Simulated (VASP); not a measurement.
Crystal: CuO2 (fluorite type).

```
Cu O
1.0
     0.00000    2.46421    2.46421
     2.46421    0.00000    2.46421
     2.46421    2.46421    0.00000
Cu O
1 2
Direct
  0.00000 0.00000 0.00000
  0.25000 0.25000 0.25000
  0.75000 0.75000 0.75000
```

Base run:

| Quantity | Value |
| --- | --- |
| Program | VASP 6.6.1 |
| Functional | PBE |
| Potentials or basis | VASP PAW PBE potentials, release 64 (Cu, O) |
| Cutoff | 520 eV |
| k mesh | 20 × 20 × 20 |
| Occupations | fermi-dirac, width 0.0612256 eV |
| Spin | no spin polarisation |

Its results: band gap on the k mesh zero (an odd number of electrons rules out a gap without spin polarisation); pressure -9.1 GPa.

Task: The run is repeated on the same cell with these changes: further incar settings from ALGO = Normal; EDIFF = 1e-06; NBANDS = 18 to ALGO = Normal; EDIFF = 1e-07; NBANDS = 18. What comes out?

Result: Band gap on the k mesh zero (an odd number of electrons rules out a gap without spin polarisation); pressure -8.1 GPa.

Caveats: the cell stands under tension; an odd number of electrons without spin polarisation forces a metal; a magnetic or distorted state may lie lower; semilocal functionals often make such compounds metallic where correlation or magnetic order opens a gap, which also shifts bond lengths.

Time and hardware: of two timed runs behind this (PBE single point; inputs of 3 atoms), the shorter took 1.8 min of wall time and the longer 2.4 min, on one MPI rank of AMD EPYC 9R45 (Zen 5). Launch command: `mpirun -np 1 vasp_std > vasp.out`. The hosts were shared with other jobs, which can slow a run.
